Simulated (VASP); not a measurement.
# AcAs (P-6m2) in VASP: notebook, part 2 of 2

VASP 6.6.1. The steps go on from the part before.

**4. Relaxation of shape and atoms at fixed volume, PBE**

This run uses another cell than the first one, of 33.50 Å³/atom.

INCAR

```
PREC     = Accurate       # precision mode
ENCUT    = 600            # plane-wave cutoff, eV
EDIFF    = 1E-6           # SCF threshold, eV
ISMEAR   = 0              # smearing method
SIGMA    = 0.05           # smearing width, eV
LREAL    = False          # projectors in reciprocal space
LASPH    = True           # aspherical terms in the spheres
NELM     = 80             # most SCF steps
ALGO     = Fast           # electronic algorithm
ISIF     = 4              # what is computed and relaxed
LWAVE    = False          # write WAVECAR
LCHARG   = False          # write CHGCAR
GGA      = PE             # functional
IBRION   = 2              # ionic algorithm
NSW      = 60             # ionic steps
EDIFFG   = -0.01          # ionic threshold
```

KPOINTS

```
Automatic mesh
0
Gamma
  10 10 8
```

POSCAR

```
AcAs
1.0
    4.3852611901      0.0000000000      0.0000000000
   -2.1926305951      3.7977475929      0.0000000000
    0.0000000000      0.0000000000      4.0235465871
Ac As
1 1
Direct
    0.0000000000      0.0000000000      0.0000000000
    0.6666666667      0.3333333333      0.5000000000
```

Potentials or basis: VASP PAW PBE potentials, release 64 (Ac, As).

On the command line:

```bash
$ cat potpaw_PBE.64/Ac/POTCAR potpaw_PBE.64/As/POTCAR > POTCAR
$ mpirun -np 1 vasp_std > vasp.out
```

OUTCAR:

```text
PREC = Accurate
   ENCUT = 600
   EDIFF = 1E-6
   ISMEAR = 0
   LREAL = False
   LASPH = True
   NELM = 80
   ISIF = 4
   GGA = PE
   IBRION = 2
   NSW = 60
   EDIFFG = -0.01

 ion  position               nearest neighbor table
   1  0.000  0.000  0.000-   2 3.23   2 3.23   2 3.23   2 3.23   2 3.23   2 3.23
   2  0.667  0.333  0.500-   1 3.23   1 3.23   1 3.23   1 3.23   1 3.23   1 3.23

  LATTYP: Found a hexagonal cell.
 ALAT       =     4.3852611901
 C/A-ratio  =     0.9175158360

  Lattice vectors:

 A1 = (   4.3852611901,   0.0000000000,   0.0000000000)
 A2 = (  -2.1926305951,   3.7977475929,   0.0000000000)
 A3 = (   0.0000000000,   0.0000000000,   4.0235465871)

Analysis of symmetry for initial positions (statically):
=====================================================================
 Subroutine PRICEL returns:
 Original cell was already a primitive cell.

 Routine SETGRP: Setting up the symmetry group for a
 hexagonal supercell.

 Subroutine GETGRP returns: Found 12 space group operations
 (whereof 12 operations were pure point group operations)
 out of a pool of 24 trial point group operations.

The static configuration has the point symmetry D_3h.

Analysis of symmetry for dynamics (positions and initial velocities):
=====================================================================
 Subroutine PRICEL returns:
 Original cell was already a primitive cell.

 Routine SETGRP: Setting up the symmetry group for a
 hexagonal supercell.

 Subroutine GETGRP returns: Found 12 space group operations
 (whereof 12 operations were pure point group operations)
 out of a pool of 24 trial point group operations.

The dynamic configuration has the point symmetry D_3h.

 Subroutine INISYM returns: Found 12 space group operations
[... 171 lines left out ...]
      0.00000      0.00000      0.00000        -0.000000      0.000000      0.000000
      2.19263      1.26592      2.01177         0.000000     -0.000000      0.000000
 -----------------------------------------------------------------------------------
    total drift:                               -0.000000      0.000000      0.000000

  FREE ENERGIE OF THE ION-ELECTRON SYSTEM (eV)
  ---------------------------------------------------
  free  energy   TOTEN  =       -11.1961221088 eV

  energy  without entropy=      -11.1960827029  energy(sigma->0) =      -11.19610241

--------------------------------------- Ionic step        2  -------------------------------------------

 number of electron      16.0000000 magnetization

 Free energy of the ion-electron system (eV)
  ---------------------------------------------------
  ext. energy  EPLUGINS =         0.00000000
  ---------------------------------------------------
  free energy    TOTEN  =       -11.19617261 eV

  energy without entropy =      -11.19612927  energy(sigma->0) =      -11.19615094

 E-fermi :   5.1842     XC(G=0):  -9.3623

 val. band max:        5.1079329284   @ k =   0.1000  -0.0000   0.0000
 cond. band min:       5.2496424208   @ k =   0.5000  -0.0000   0.0000
 fundamental gap:      0.1417094924
 Fermi energy:         5.1842014252

 k-point     1 :       0.0000    0.0000    0.0000
  band No.  band energies     occupation
      1     -29.9990      2.00000
      2      -9.6185      2.00000
      3      -9.6185      2.00000
      4      -9.4554      2.00000
      5      -4.9346      2.00000
      6       4.0613      2.00000
      7       4.0613      2.00000
      8       4.9928      2.00000
      9       5.4376      0.00000
     10       6.4294      0.00000
     11       8.9070      0.00000
     12       8.9075      0.00000
[... 331 lines left out ...]
 k-point    24 :       0.4000    0.1000    0.1250
  band No.  band energies     occupation
      1     -29.9755      2.00000
      2     -10.1934      2.00000
      3      -9.7615      2.00000
      4      -9.4906      2.00000
      5      -3.9219      2.00000
      6       2.2708      2.00000
      7       4.0448      2.00000
      8       4.3585      2.00000
      9       5.9168      0.00000
     10       8.3131      0.00000
     11       8.7409      0.00000
     12       9.3629      0.00000

 [... further k-points ...]
[... 5 lines left out ...]
  --------------------------------------------------------------------------------------
  -------------------------------------------------------------------------------------
  Total       -0.0197684     -0.0197684     -0.0127060      0.0000000      0.0000000      0.0000000
  in kB       -0.4726625     -0.4726625     -0.3038001      0.0000000      0.0000000      0.0000000
  external PRESSURE =      -0.4163750 kB  Pullay stress =       0.0000000 kB

 VOLUME and BASIS-vectors are now :
 -----------------------------------------------------------------------------
  energy-cutoff  :      600.00
  volume of cell :       67.01
      direct lattice vectors                 reciprocal lattice vectors
     4.388167335 -0.000000000  0.000000000     0.227885567  0.131569793 -0.000000000
    -2.194083667  3.800264388 -0.000000000     0.000000000  0.263139587 -0.000000000
     0.000000000  0.000000000  4.018219016    -0.000000000 -0.000000000  0.248866474

 POSITION                                       TOTAL-FORCE (eV/Angst)
 -----------------------------------------------------------------------------------
      4.38817     -0.00000      0.00000        -0.000000      0.000000      0.000000
      2.19408      1.26675      2.00911         0.000000     -0.000000      0.000000
 -----------------------------------------------------------------------------------
    total drift:                               -0.000000      0.000000     -0.000000

  FREE ENERGIE OF THE ION-ELECTRON SYSTEM (eV)
  ---------------------------------------------------
  free  energy   TOTEN  =       -11.1961726123 eV

  energy  without entropy=      -11.1961292708  energy(sigma->0) =      -11.19615094

 reached required accuracy - stopping structural energy minimisation
```

OSZICAR:

```text
N       E                     dE             d eps       ncg     rms          rms(c)
DAV:   1     0.145039960578E+03    0.14504E+03   -0.67308E+03  1680   0.131E+03
DAV:   2     0.280635581908E+01   -0.14223E+03   -0.13768E+03  2032   0.287E+02
DAV:   3    -0.110525403135E+02   -0.13859E+02   -0.13245E+02  2556   0.922E+01
[... 20 lines left out ...]
DAV:   1    -0.111962917401E+02   -0.17046E-03   -0.80539E-03  2628   0.784E-01    0.546E-02
RMM:   2    -0.111962015742E+02    0.90166E-04   -0.19974E-04  1846   0.150E-01    0.304E-02
RMM:   3    -0.111961704330E+02    0.31141E-04   -0.18341E-04  1971   0.106E-01    0.102E-02
RMM:   4    -0.111961723193E+02   -0.18862E-05   -0.24455E-05  2084   0.447E-02    0.485E-03
RMM:   5    -0.111961726123E+02   -0.29307E-06   -0.45643E-06  1457   0.159E-02
   2 F= -.11196173E+02 E0= -.11196151E+02  d E =-.505035E-04
```

CONTCAR:

```text
AcAs
   1.00000000000000
     4.3881673348246792   -0.0000000000000112    0.0000000000000000
    -2.1940836674623823    3.8002643880586975   -0.0000000000000000
     0.0000000000000000    0.0000000000000000    4.0182190160018898
  Ac              As
     1     1
Direct
     1.0000000000000000    0.0000000000000000    0.0000000000000000
     0.6666666667000030    0.3333333332999970    0.5000000000000000

  0.00000000E+00  0.00000000E+00  0.00000000E+00
  0.00000000E+00  0.00000000E+00  0.00000000E+00
```

Wall time 1.8 min (1 thread of Intel Xeon Platinum 8488C (Sapphire Rapids), shared host); peak memory 0.29 GiB.

Results:

| Quantity | Value |
| --- | --- |
| Free energy | -11.1962 eV |
| Energy gained by relaxing | 0.0 meV/atom |
| Ionic steps | 2 |
| Pressure after relaxing | 0.0 GPa |
| Band gap on the k mesh | 0.14 eV (least direct gap 0.19 eV) |

Final structure:
```xyz
2
Lattice="4.3882 0.0000 0.0000 -2.1941 3.8003 0.0000 0.0000 0.0000 4.0182" Properties=species:S:1:pos:R:3 pbc="T T T"
Ac    4.3882    0.0000    0.0000
As    2.1941    1.2668    2.0091
```

Levels at points of the mesh, in eV from the valence-band top:
| k point | band 5 | band 6 | band 7 | band 8 | band 9 | band 10 | band 11 | band 12 |
| --- | --- | --- | --- | --- | --- | --- | --- | --- |
| (0.00, 0.00, 0.00) | -10.04 | -1.05 | -1.05 | -0.12 | 0.33 | 1.32 | 3.80 | 3.80 |
| (0.50, 0.00, 0.00) | -9.02 | -3.03 | -0.78 | -0.32 | 0.14 | 3.74 | 4.03 | 4.28 |
| (0.00, 0.00, 0.50) | -8.61 | -3.72 | -0.73 | -0.73 | 1.95 | 1.95 | 3.01 | 3.02 |
| (0.50, 0.00, 0.50) | -9.27 | -2.38 | -1.67 | -1.62 | 1.76 | 3.65 | 4.58 | 5.14 |

Caveat: spin-orbit coupling is left out, which moves the levels of the heavy elements. A k mesh can miss the band edges.

**5. Single point, PBE**

INCAR

```
SYSTEM = AcAs
  PREC = Accurate
  ENCUT = 520
  EDIFF = 1E-6
  ISMEAR = 0
  SIGMA = 0.05
  LREAL = .FALSE.
  LASPH = .TRUE.
  NELM = 60
  ALGO = Normal
  ISIF = 2
  LWAVE = .FALSE.
  LCHARG = .FALSE.
  GGA = PE
  NBANDS = 24
```

KPOINTS

```
regular mesh
0
G
  7 7 3
  0 0 0
```

POSCAR

```
AcAs
1.0
    4.3862494558      0.0000000000      0.0000000000
   -2.1931247279      3.7986034560      0.0000000000
    0.0000000000      0.0000000000      8.0337660398
Ac As
2 2
Direct
    0.0000000000      0.0000000000      0.0000000000
    0.0000000000      0.0000000000      0.5000000000
    0.6666666667      0.3333333333      0.2500000000
    0.6666666667      0.3333333333      0.7500000000
```

Potentials or basis: VASP PAW PBE potentials, release 64 (Ac, As).

On the command line:

```bash
$ cat potpaw_PBE.64/Ac/POTCAR potpaw_PBE.64/As/POTCAR > POTCAR
$ mpirun -np 1 vasp_std > vasp.out
```

OUTCAR:

```text
SYSTEM = AcAs
   PREC = Accurate
   ENCUT = 520
   EDIFF = 1E-6
   ISMEAR = 0
   LREAL = .FALSE.
   LASPH = .TRUE.
   NELM = 60
   ISIF = 2
   GGA = PE

 ion  position               nearest neighbor table
   1  0.000  0.000  0.000-   3 3.23   4 3.23   3 3.23   4 3.23   3 3.23   4 3.23
   2  0.000  0.000  0.500-   3 3.23   4 3.23   3 3.23   4 3.23   3 3.23   4 3.23
   3  0.667  0.333  0.250-   1 3.23   2 3.23   1 3.23   2 3.23   1 3.23   2 3.23
   4  0.667  0.333  0.750-   1 3.23   2 3.23   1 3.23   2 3.23   1 3.23   2 3.23

  LATTYP: Found a hexagonal cell.
 ALAT       =     4.3862494558
 C/A-ratio  =     1.8315798316

  Lattice vectors:

 A1 = (   4.3862494558,   0.0000000000,   0.0000000000)
 A2 = (  -2.1931247279,   3.7986034560,   0.0000000000)
 A3 = (   0.0000000000,   0.0000000000,   8.0337660398)

Analysis of symmetry for initial positions (statically):
=====================================================================
 Subroutine PRICEL returns following result:

  LATTYP: Found a hexagonal cell.
 ALAT       =     4.3862494558
 C/A-ratio  =     0.9157899158

  Lattice vectors:

 A1 = (   4.3862494558,   0.0000000000,   0.0000000000)
 A2 = (  -2.1931247279,   3.7986034560,   0.0000000000)
 A3 = (   0.0000000000,   0.0000000000,   4.0168830199)

   2 primitive cells build up your supercell.

 Routine SETGRP: Setting up the symmetry group for a
 hexagonal supercell.

 Subroutine GETGRP returns: Found 12 space group operations
 (whereof 12 operations were pure point group operations)
 out of a pool of 24 trial point group operations.

The static configuration has the point symmetry D_3h.

Analysis of symmetry for dynamics (positions and initial velocities):
=====================================================================
 Subroutine PRICEL returns following result:

  LATTYP: Found a hexagonal cell.
[... 120 lines left out ...]
   NELECT =      32.0000    total number of electrons
   NUPDOWN=      -1.0000    fix difference up-down
   EMIN   =  10.00;   EMAX   =-10.00  energy-range for DOS
[... 5 lines left out ...]
     AMIX     =   0.40;   BMIX     =  1.00
     AMIX_MAG =   1.60;   BMIX_MAG =  1.00
  volume/ion in A,a.u.               =      33.46       225.83
  Fermi-wavevector in a.u.,A,eV,Ry     =   1.016044  1.920045 14.045922  1.032346
  Thomas-Fermi vector in A             =   2.149365
   LORBIT       =      0    0 simple, 1 ext, 2 COOP (PROOUT), +10 PAW based schemes
   GGA     = PE    functional components
   LHFCALC =     F    Hartree Fock is set to
   AEXX    =    0.0000 exact exchange contribution
   IVDW    =     0    specifies the selected vdW correction
   LEPSILON=     F    determine dielectric tensor
   LRPA    =     F    only Hartree local field effects (RPA)
 non-spin polarized calculation
 Gauss-broadening in eV      SIGMA  =   0.05
  energy-cutoff  :      520.00
  volume of cell :      133.86
 maximum number of plane-waves:      3622
 NGX is ok and might be reduce to    36
   NGX = 17   NGY = 17   NGZ = 29

 number of electron      32.0000003 magnetization

 Free energy of the ion-electron system (eV)
  ---------------------------------------------------
  ext. energy  EPLUGINS =         0.00000000
  ---------------------------------------------------
  free energy    TOTEN  =       -22.37865941 eV

  energy without entropy =      -22.37660218  energy(sigma->0) =      -22.37763079

 E-fermi :   5.2073     XC(G=0):  -9.3663

 val. band max:        5.1901974295   @ k =   0.1429   0.0000   0.0000
 cond. band min:       5.2244662763   @ k =   0.1429   0.0000   0.0000
 fundamental gap:      0.0342688468
 Fermi energy:         5.2072828257

 k-point     1 :       0.0000    0.0000    0.0000
  band No.  band energies     occupation
      1     -29.9878      2.00000
      2     -29.9580      2.00000
      3     -10.3469      2.00000
      4      -9.6075      2.00000
      5      -9.6075      2.00000
      6      -9.5230      2.00000
[... 421 lines left out ...]
     23       9.2532      0.00000
     24       9.3543      0.00000

------------------------ aborting loop because EDIFF is reached ----------------------------------------

  FORCE on cell =-STRESS in cart. coord.  units (eV):
  Direction    XX          YY          ZZ          XY          YZ          ZX
  --------------------------------------------------------------------------------------
  -------------------------------------------------------------------------------------
  Total        0.0170211      0.0170211      0.1054488      0.0000000      0.0000000      0.0000000
  in kB        0.2037330      0.2037330      1.2621634      0.0000000      0.0000000      0.0000000
  external PRESSURE =       0.5565432 kB  Pullay stress =       0.0000000 kB

 VOLUME and BASIS-vectors are now :
 -----------------------------------------------------------------------------
  energy-cutoff  :      520.00
  volume of cell :      133.86
      direct lattice vectors                 reciprocal lattice vectors
     4.386249456  0.000000000  0.000000000     0.227985209  0.131627322  0.000000000
    -2.193124728  3.798603456  0.000000000     0.000000000  0.263254644  0.000000000
     0.000000000  0.000000000  8.033766040     0.000000000  0.000000000  0.124474623

 POSITION                                       TOTAL-FORCE (eV/Angst)
 -----------------------------------------------------------------------------------
      0.00000      0.00000      0.00000         0.000000      0.000000      0.000000
      0.00000      0.00000      4.01688         0.000000      0.000000     -0.000000
      2.19312      1.26620      2.00844        -0.000000     -0.000000     -0.000000
      2.19312      1.26620      6.02532        -0.000000     -0.000000      0.000000
 -----------------------------------------------------------------------------------
    total drift:                               -0.000000      0.000000      0.000000

  FREE ENERGIE OF THE ION-ELECTRON SYSTEM (eV)
  ---------------------------------------------------
  free  energy   TOTEN  =       -22.3786594090 eV

  energy  without entropy=      -22.3766021788  energy(sigma->0) =      -22.37763079
```

OSZICAR:

```text
N       E                     dE             d eps       ncg     rms          rms(c)
DAV:   1     0.318373827882E+03    0.31837E+03   -0.11889E+04   768   0.117E+03
DAV:   2     0.197736424480E+02   -0.29860E+03   -0.29099E+03   888   0.314E+02
DAV:   3    -0.206663389552E+02   -0.40440E+02   -0.38834E+02  1296   0.112E+02
DAV:   4    -0.234441598482E+02   -0.27778E+01   -0.27636E+01  1344   0.285E+01
DAV:   5    -0.235655526928E+02   -0.12139E+00   -0.12129E+00  1208   0.511E+00    0.184E+01
DAV:   6    -0.224462976419E+02    0.11193E+01   -0.24733E+00  1064   0.565E+00    0.121E+01
DAV:   7    -0.224375497537E+02    0.87479E-02   -0.18556E+00  1144   0.550E+00    0.203E+00
DAV:   8    -0.223858046789E+02    0.51745E-01   -0.69482E-01   976   0.299E+00    0.569E-01
DAV:   9    -0.223774441550E+02    0.83605E-02   -0.74446E-02  1088   0.139E+00    0.283E-01
DAV:  10    -0.223782881072E+02   -0.84395E-03   -0.64924E-03  1256   0.354E-01    0.251E-01
DAV:  11    -0.223787108401E+02   -0.42273E-03   -0.18285E-03  1080   0.204E-01    0.478E-02
DAV:  12    -0.223786535912E+02    0.57249E-04   -0.17649E-04  1328   0.821E-02    0.261E-02
DAV:  13    -0.223786575677E+02   -0.39765E-05   -0.93291E-05  1192   0.418E-02    0.123E-02
DAV:  14    -0.223786588342E+02   -0.12665E-05   -0.57433E-06  1096   0.137E-02    0.613E-03
DAV:  15    -0.223786594090E+02   -0.57482E-06   -0.59042E-07   760   0.596E-03
   1 F= -.22378659E+02 E0= -.22377631E+02  d E =-.205723E-02
```

stdout:

```text
POSCAR found type information on POSCAR AcAs
 POSCAR found :  2 types and       4 ions
 scaLAPACK will be used
 LDA part: xc-table for (Slater+PW92), standard interpolation
 POSCAR, INCAR and KPOINTS ok, starting setup
 FFT: planning ... GRIDC
 FFT: planning ... GRID_SOFT
 FFT: planning ... GRID
 WAVECAR not read
 entering main loop
```

It took 72 s on 1 thread of Intel Xeon Platinum 8488C (Sapphire Rapids), shared host; peak memory 0.28 GiB.

What came out:

* Free energy: -22.3787 eV
* Pressure: 0.1 GPa
* Band gap on the k mesh: 0.03 eV

Levels at points of the mesh, in eV from the valence-band top:
| k point | band 14 | band 15 | band 16 | band 17 | band 18 | band 19 |
| --- | --- | --- | --- | --- | --- | --- |
| (0.00, 0.00, 0.00) | -0.80 | -0.80 | -0.19 | 0.26 | 1.25 | 1.88 |

Caveat: spin-orbit coupling is left out, which moves the levels of the heavy elements.

**6. Overview**

| task | cell | k mesh | cutoff (eV) | gap on the mesh (eV) | pressure (GPa) |
| --- | --- | --- | --- | --- | --- |
| single point | a = 4.366, b = 4.366, c = 4.261 Å, angles 90.0, 90.0, 120.0°, 2 atoms, atomic positions A | 6 × 6 × 4 | 520 | 0.16 | -2.9 |
| single point | a = 4.388, b = 4.388, c = 4.018 Å, angles 90.0, 90.0, 120.0°, 2 atoms, atomic positions A | 10 × 10 × 8 | 520 | 0.14 | 0.0 |
| relaxation of shape and atoms at fixed volume | relaxed from a = 4.385, b = 4.385, c = 4.024 Å, angles 90.0, 90.0, 120.0°, 2 atoms, atomic positions A | 10 × 10 × 8 | 600 | 0.14 | 0.0 |
| single point | a = 4.386, b = 4.386, c = 8.034 Å, angles 90.0, 90.0, 120.0°, 4 atoms, atomic positions B | 7 × 7 × 3 | 520 | 0.03 | 0.1 |

Alike in all rows: level PBE; potentials or basis VASP PAW PBE potentials, release 64 (Ac, As); no spin polarisation; smearing gaussian 0.05 eV.

Caveats: spin-orbit coupling is left out, which moves the levels of the heavy elements; the stress differs along the axes, from -8 to -1 GPa (at least some runs).

Total energies depend on the potentials used, so only differences within one code and one set of settings carry meaning.
